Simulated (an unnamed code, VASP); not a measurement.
TiO: VASP beside the unnamed code

```
CELL_PARAMETERS angstrom
3.03100 0.00000 0.00000
-1.51550 2.62492 0.00000
0.00000 0.00000 3.23770
ATOMIC_POSITIONS crystal
Ti 0.66667 0.33333 0.00000
O 0.00000 0.00000 0.50000
```

Alike in both runs: task relaxation of cell and atoms; functional r2SCAN; k mesh 12 × 12 × 12; occupations gaussian, width 0.01 eV; no spin polarisation.

|  | VASP | unnamed code |
| --- | --- | --- |
| version | VASP 6.6.1 | unnamed code |
| potentials or method | VASP PAW PBE potentials, release 64 (Ti_sv, O), cutoff 600 eV | scalar-relativistic, plane waves, PAW |
| valence electrons in the cell | 18 | 18 |

The unnamed code gave:

| Quantity | Value |
| --- | --- |
| gap on the k mesh at the Fermi level, each at its own relaxed structure (eV) | none |
| relaxed volume (Å³/atom) | 9.59 |
| relaxed cell length with the largest relative difference (Å) | 2.819 |

Q: What did VASP give for the same quantities?

A: gap on the k mesh at the Fermi level, each at its own relaxed structure (eV): none; relaxed volume (Å³/atom): 9.65; relaxed cell length with the largest relative difference (Å): 2.826.

VASP's potentials were made for PBE, not for r2SCAN. A gap of «none» marks a metal or a gap that the smearing closes.

Noted on VASP's run: the volume moved by over 15 %.

Time and hardware:

- unnamed code: 58 s of wall time on 1 thread of an Intel Xeon Platinum 8375C (Ice Lake), started by `dft run input.yaml --threads 1 --pin off --max-ram 2560MiB --backend cpu --events-out ev --progress --plain --runs-dir out`.

Each run was timed once on a shared host, so it is rough. The unnamed code's time covers its whole relaxation, of 8 steps. The unnamed code was a development build.
